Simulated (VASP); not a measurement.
A run of VASP 6.6.1 is set up as follows.

INCAR

```
SYSTEM = Al4FeCo3
PREC = Accurate ; ENCUT = 520
EDIFF = 1E-6 ; ISMEAR = 0
SIGMA = 0.1 ; LREAL = .FALSE.
LASPH = .TRUE. ; NELM = 100
ALGO = Fast ; ISIF = 2
LWAVE = .FALSE. ; LCHARG = .TRUE.
GGA = PE ; LELF = .TRUE.
LVHAR = .TRUE. ; NBANDS = 34
```

File KPOINTS:

```
regular mesh
0
G
  10 10 8
  0 0 0
```

Contents of POSCAR:

```
Al4FeCo3
1.0
    4.1664356466      0.0000000000      0.0000000000
    0.0000000000      4.1664356466      0.0000000000
    0.0000000000      0.0000000000      5.8956223304
Al Fe Co
4 1 3
Direct
    0.0000000000      0.5000000000      0.7468724285
    0.0000000000      0.5000000000      0.2531275715
    0.5000000000      0.0000000000      0.7468724285
    0.5000000000      0.0000000000      0.2531275715
    0.0000000000      0.0000000000      0.5000000000
    0.0000000000      0.0000000000      0.0000000000
    0.5000000000      0.5000000000      0.0000000000
    0.5000000000      0.5000000000      0.5000000000
```

Potentials or basis: VASP PAW PBE potentials, release 64 (Al, Fe, Co).

The run is started by

```console
$ cat potpaw_PBE.64/Al/POTCAR potpaw_PBE.64/Fe/POTCAR potpaw_PBE.64/Co/POTCAR > POTCAR
$ mpirun -np 1 vasp_std > vasp.out
```

(1) Estimate the band gap on the k mesh.

(2) Predict the pressure.

## Answers

(1) zero (an odd number of electrons rules out a gap without spin polarisation).

(2) -14.0 GPa.

Caveat: the cell stands under tension; the run has no spin polarisation.

Timing: the PBE single point behind this (8 atoms in its input) needed 11 min on one MPI rank of Intel Xeon 8259CL. The host was shared with other jobs.
